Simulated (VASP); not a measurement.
# Li3Os5 (R-3m) in VASP: notebook

The runs below take Li3Os5 through relaxation of volume and atoms at fixed shape, with LDA.

All numbers are computed with VASP 6.6.1; they aren't measurements. Logs are shortened: lines on timing, memory, paths and dates and some standing lists are left out, and cuts for length are marked.

## 1. The cell of the first run

Symmetry: R-3m, No. 166, trigonal system. The conventional cell has a = 5.720 Å, b = 5.720 Å, c = 14.012 Å, α = 90.00°, β = 90.00°, γ = 120.00°. Within 3.8 Å of Os (site symmetry 2/m) lie 8 Os at 2.86 Å and 4 Li at 2.86 Å. Os (site symmetry -3m) has 6 Os at 2.86 Å and 6 Li at 2.86 Å within 3.8 Å. Os (site symmetry -3m) has 6 Os at 2.86 Å and 6 Li at 2.86 Å within 3.8 Å. Li (site symmetry 2/m) has 8 Os at 2.86 Å and 4 Li at 2.86 Å within 3.8 Å.

## 2. Relaxation of volume and atoms at fixed shape, LDA

INCAR

```
  PREC = Accurate
  ENCUT = 750
  EDIFF = 1E-7
  ISMEAR = -1
  SIGMA = 0.05
  LREAL = F
  LASPH = T
  NELM = 120
  ALGO = Normal
  ISIF = 8
  LWAVE = F
  LCHARG = F
  GGA = CA
  IBRION = 2
  NSW = 80
  EDIFFG = -0.03
  GGA_COMPAT = F
  NELMIN = 4
```

KPOINTS

```
Automatic mesh
0
Gamma
  5 5 5
```

POSCAR

```
Li3Os5
1.0
    0.0000000000      4.0450000000      4.0450000000
    4.0450000000      0.0000000000      4.0450000000
    4.0450000000      4.0450000000      0.0000000000
Os Li
5 3
Direct
    0.0000000000      0.0000000000      0.0000000000
    0.0000000000      0.0000000000      0.5000000000
    0.0000000000      0.5000000000      0.0000000000
    0.5000000000      0.0000000000      0.0000000000
    0.5000000000      0.0000000000      0.5000000000
    0.0000000000      0.5000000000      0.5000000000
    0.5000000000      0.5000000000      0.0000000000
    0.5000000000      0.5000000000      0.5000000000
```

Potentials or basis: VASP PAW LDA potentials, release 64 (Os, Li_sv).

The run is started by

```sh
$ cat potpaw_LDA.64/Os/POTCAR potpaw_LDA.64/Li_sv/POTCAR > POTCAR
$ mpirun -np 1 vasp_std > vasp.out
```

OUTCAR:

```text
PREC = Accurate
   ENCUT = 750
   EDIFF = 1E-7
   ISMEAR = -1
   LREAL = F
   LASPH = T
   NELM = 120
   ISIF = 8
   GGA = CA
   IBRION = 2
   NSW = 80
   EDIFFG = -0.03
   NELMIN = 4

 ion  position               nearest neighbor table
   1  0.000  0.000  0.000-   2 2.86   3 2.86   4 2.86   2 2.86   5 2.86   6 2.86   3 2.86   6 2.86
                             7 2.86   4 2.86   5 2.86   7 2.86
   2  0.000  0.000  0.500-   1 2.86   5 2.86   6 2.86   1 2.86   3 2.86   4 2.86   3 2.86   6 2.86
                             8 2.86   4 2.86   5 2.86   8 2.86
   3  0.000  0.500  0.000-   1 2.86   6 2.86   7 2.86   2 2.86   6 2.86   8 2.86   1 2.86   2 2.86
                             4 2.86   4 2.86   7 2.86   8 2.86
   4  0.500  0.000  0.000-   1 2.86   5 2.86   7 2.86   2 2.86   5 2.86   8 2.86   3 2.86   7 2.86
                             8 2.86   1 2.86   2 2.86   3 2.86
   5  0.500  0.000  0.500-   2 2.86   4 2.86   8 2.86   1 2.86   4 2.86   7 2.86   6 2.86   7 2.86
                             8 2.86   1 2.86   2 2.86   6 2.86
   6  0.000  0.500  0.500-   2 2.86   3 2.86   1 2.86   3 2.86   1 2.86   2 2.86   5 2.86   5 2.86

   7  0.500  0.500  0.000-   3 2.86   4 2.86   5 2.86   1 2.86   4 2.86   5 2.86   1 2.86   3 2.86

   8  0.500  0.500  0.500-   5 2.86   3 2.86   4 2.86   2 2.86   4 2.86   5 2.86   2 2.86   3 2.86

  LATTYP: Found a face centered cubic cell.
 ALAT       =     8.0900000000

  Lattice vectors:

 A1 = (   0.0000000000,   4.0450000000,   4.0450000000)
 A2 = (   4.0450000000,   0.0000000000,   4.0450000000)
 A3 = (   4.0450000000,   4.0450000000,   0.0000000000)

Analysis of symmetry for initial positions (statically):
=====================================================================
 Subroutine PRICEL returns:
 Original cell was already a primitive cell.

 Routine SETGRP: Setting up the symmetry group for a
 face centered cubic supercell.

 Subroutine GETGRP returns: Found 12 space group operations
 (whereof  4 operations were pure point group operations)
 out of a pool of 48 trial point group operations.

The static configuration has the point symmetry C_2h.
 The point group associated with its full space group is D_3d.

Analysis of symmetry for dynamics (positions and initial velocities):
=====================================================================
 Subroutine PRICEL returns:
 Original cell was already a primitive cell.

 Routine SETGRP: Setting up the symmetry group for a
 face centered cubic supercell.

 Subroutine GETGRP returns: Found 12 space group operations
 (whereof  4 operations were pure point group operations)
 out of a pool of 48 trial point group operations.

The dynamic configuration has the point symmetry C_2h.
 The point group associated with its full space group is D_3d.

 Subroutine INISYM returns: Found 12 space group operations
[... 113 lines left out ...]
   PSTRESS=    0.0 pullay stress
   NELECT =      49.0000    total number of electrons
   NUPDOWN=      -1.0000    fix difference up-down
   EMIN   =  10.00;   EMAX   =-10.00  energy-range for DOS
   EFERMI =   0.00;   METHOD = LEGACY
   ISMEAR =    -1;   SIGMA  =   0.05  broadening in eV -4-tet -1-fermi 0-gaus
   EFERMI_NEDOS =   21; number of points for ismear=-14 and -15
   IALGO  =     38    algorithm
   IMIX   =      4    mixing-type and parameters
     AMIX     =   0.40;   BMIX     =  1.00
     AMIX_MAG =   1.60;   BMIX_MAG =  1.00
  volume/ion in A,a.u.               =      16.55       111.66
  Fermi-wavevector in a.u.,A,eV,Ry     =   1.175470  2.221317 18.799584  1.381730
  Thomas-Fermi vector in A             =   2.311850
   LORBIT       =      0    0 simple, 1 ext, 2 COOP (PROOUT), +10 PAW based schemes
   GGA     = CA    functional components
   LHFCALC =     F    Hartree Fock is set to
   AEXX    =    0.0000 exact exchange contribution
   IVDW    =     0    specifies the selected vdW correction
   LEPSILON=     F    determine dielectric tensor
   LRPA    =     F    only Hartree local field effects (RPA)
 conjugate gradient relaxation of ions
 non-spin polarized calculation
  energy-cutoff  :      750.00
  volume of cell :      132.37
 maximum number of plane-waves:      6194
 NGX is ok and might be reduce to    54

--------------------------------------- Ionic step        1  -------------------------------------------

 number of electron      49.0000003 magnetization

 Free energy of the ion-electron system (eV)
  ---------------------------------------------------
  ext. energy  EPLUGINS =         0.00000000
  ---------------------------------------------------
  free energy    TOTEN  =       -62.59780953 eV

  energy without entropy =      -62.49866525  energy(sigma->0) =      -62.54823739

------------------------ aborting loop because EDIFF is reached ----------------------------------------

  FORCE on cell =-STRESS in cart. coord.  units (eV):
  Direction    XX          YY          ZZ          XY          YZ          ZX
  --------------------------------------------------------------------------------------
  -------------------------------------------------------------------------------------
  Total      -28.0326906    -28.0326906    -28.0326906     -2.7759199     -2.7759199      2.7759199
  in kB     -339.3046351   -339.3046351   -339.3046351    -33.5994319    -33.5994319     33.5994319
  external PRESSURE =    -339.3046351 kB  Pullay stress =       0.0000000 kB
[... 29 lines left out ...]
--------------------------------------- Ionic step        2  -------------------------------------------

 number of electron      48.9999998 magnetization

 E-fermi :  10.9007     XC(G=0): -14.1813

 val. band max:       10.8391626775   @ k =   0.2000  -0.4000   0.4000
 cond. band min:      10.9334110310   @ k =   0.0000   0.4000   0.2000
 fundamental gap:      0.0942483535
 Fermi energy:        10.9006958234

 k-point     1 :       0.0000    0.0000    0.0000
  band No.  band energies     occupation
      1     -33.3915      2.00000
      2     -33.2315      2.00000
      3     -33.2315      2.00000
      4      -1.1102      2.00000
      5       0.7903      2.00000
      6       1.0304      2.00000
[... 722 lines left out ...]
--------------------------------------- Ionic step        5  -------------------------------------------

 number of electron      48.9999995 magnetization

 Free energy of the ion-electron system (eV)
  ---------------------------------------------------
  ext. energy  EPLUGINS =         0.00000000
  ---------------------------------------------------
  free energy    TOTEN  =       -66.44830628 eV

  energy without entropy =      -66.37838585  energy(sigma->0) =      -66.41334606

 E-fermi :   6.6080     XC(G=0): -12.5160

 val. band max:        6.5923446142   @ k =   0.0000  -0.4000   0.2000
 cond. band min:       6.6211524834   @ k =  -0.4000   0.4000   0.0000
 fundamental gap:      0.0288078692
 Fermi energy:         6.6080094760

 k-point     1 :       0.0000    0.0000    0.0000
  band No.  band energies     occupation
      1     -37.0948      2.00000
      2     -37.0389      2.00000
      3     -37.0389      2.00000
      4      -2.6872      2.00000
      5      -0.4946      2.00000
      6      -0.0448      2.00000
[... 632 lines left out ...]
  FREE ENERGIE OF THE ION-ELECTRON SYSTEM (eV)
  ---------------------------------------------------
  free  energy   TOTEN  =       -66.4483062795 eV

  energy  without entropy=      -66.3783858498  energy(sigma->0) =      -66.41334606

 reached required accuracy - stopping structural energy minimisation
```

CONTCAR:

```text
Li3Os5
   1.00000000000000
     0.0000000000000000    3.7282719696057405    3.7282719696057405
     3.7282719696057405    0.0000000000000000    3.7282719696057405
     3.7282719696057405    3.7282719696057405    0.0000000000000000
  Os              Li
     5     3
Direct
     0.0000000000000000    0.0000000000000000    0.0000000000000000
     0.0000000000000000    0.0000000000000000    0.5000000000000000
     0.0000000000000000    0.5000000000000000    0.0000000000000000
     0.5000000000000000    0.0000000000000000    0.0000000000000000
     0.5000000000000000    0.0000000000000000    0.5000000000000000
     0.0000000000000000    0.5000000000000000    0.5000000000000000
     0.5000000000000000    0.5000000000000000    0.0000000000000000
     0.5000000000000000    0.5000000000000000    0.5000000000000000

  0.00000000E+00  0.00000000E+00  0.00000000E+00
  0.00000000E+00  0.00000000E+00  0.00000000E+00
  0.00000000E+00  0.00000000E+00  0.00000000E+00
  0.00000000E+00  0.00000000E+00  0.00000000E+00
  0.00000000E+00  0.00000000E+00  0.00000000E+00
  0.00000000E+00  0.00000000E+00  0.00000000E+00
  0.00000000E+00  0.00000000E+00  0.00000000E+00
  0.00000000E+00  0.00000000E+00  0.00000000E+00
```

Wall time 34 min (1 thread of AMD EPYC 7R43 (Zen 3), shared host); peak memory 0.37 GiB.

What came out:

| Quantity | Value |
| --- | --- |
| Free energy | -66.4483 eV |
| Relaxed volume | 12.96 Å³/atom |
| Relaxed cell | a = 5.273 Å, b = 5.273 Å, c = 5.273 Å, α = 60.00°, β = 60.00°, γ = 60.00° |
| Space group after relaxing (to 0.1 Å) | R-3m (No. 166) |
| Pressure after relaxing | 0.0 GPa |
| Band gap on the k mesh | zero (an odd number of electrons rules out a gap without spin polarisation) |

Stress tensor (GPa, compression positive):
```
 0.03 -0.48  0.48
-0.48  0.03 -0.48
 0.48 -0.48  0.03
```

Final structure:
```
Os Li
1.0
     0.00000    3.72827    3.72827
     3.72827    0.00000    3.72827
     3.72827    3.72827    0.00000
Os Li
5 3
Direct
  0.00000 0.00000 0.00000
  0.00000 0.00000 0.50000
  0.00000 0.50000 0.00000
  0.50000 0.00000 0.00000
  0.50000 0.00000 0.50000
  0.00000 0.50000 0.50000
  0.50000 0.50000 0.00000
  0.50000 0.50000 0.50000
```

Levels at points of the mesh, in eV from the Fermi level:
| k point | band 22 | band 23 | band 24 | band 25 | band 26 | band 27 |
| --- | --- | --- | --- | --- | --- | --- |
| (0.00, 0.00, 0.00) | 0.19 | 0.21 | 0.26 | 0.26 | 0.27 | 1.25 |

Caveat: the volume moved by over 15 % at a fixed basis, so the end points are rough; spin-orbit coupling is left out, which moves the levels of the heavy elements.

[end of part 1 of 2]

The gap in the log of VASP goes by the Fermi energy; the results here count the filled bands.